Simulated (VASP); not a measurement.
Write the native input for VASP 6.6.1 that does the following.

```
Task                   : single point
Functional             : PBE
Potentials or basis    : VASP PAW PBE potentials, release 64 (Sn_d, O)
Cutoff                 : 520 eV
k mesh                 : 4 × 4 × 2
Occupations            : gaussian, width 0.1 eV
Spin                   : no spin polarisation
Dipole correction      : no
Further INCAR settings : ALGO = Normal; EDIFF = 1e-06; NBANDS = 50
```

The structure of SnO lies in POSCAR:

```
SnO
1.0
    2.5000000000     -2.8600000000      0.0000000000
    2.5000000000      2.8600000000      0.0000000000
    0.0000000000      0.0000000000     11.1200000000
Sn O
4 4
Direct
    0.0000000000      0.0000000000      0.0000000000
    0.0000000000      0.0000000000      0.5000000000
    0.5590000000      0.4410000000      0.2540000000
    0.4410000000      0.5590000000      0.7540000000
    0.9300000000      0.4300000000      0.3800000000
    0.0700000000      0.5700000000      0.8800000000
    0.5700000000      0.0700000000      0.3800000000
    0.4300000000      0.9300000000      0.8800000000
```

These files were run (other wordings do the same):

INCAR

```
PREC = Accurate ; ENCUT = 520
EDIFF = 1E-6 ; ISMEAR = 0
SIGMA = 0.1 ; LREAL = F
LASPH = T ; NELM = 80
ALGO = Normal ; ISIF = 2
LWAVE = F ; LCHARG = F
GGA = PE ; NBANDS = 50
```

KPOINTS

```
Automatic mesh
0
Gamma
  4 4 2
```

Potentials or basis: VASP PAW PBE potentials, release 64 (Sn_d, O).

The run is started by

```console
$ cat potpaw_PBE.64/Sn_d/POTCAR potpaw_PBE.64/O/POTCAR > POTCAR
$ mpirun -np 1 vasp_std > vasp.out
```

Results of the run:

- Pressure: 10.1 GPa
- Largest force: 8.920 eV/Å
- Band gap on the k mesh: zero (bands 40 and 41 overlap by 0.35 eV)

Caveat: the k points lie up to 0.42 Å⁻¹ apart; semilocal functionals underestimate gaps, and a narrow one can read as zero; spin-orbit coupling is left out, which moves the levels of the heavy elements; forces of over 1 eV/Å act on the atoms, so gaps and moduli don't describe the material at rest.

Wall time 52 s on 1 thread of Intel(R) Xeon(R) 6975P-C (Granite Rapids), on a shared host, peak memory 0.27 GiB.
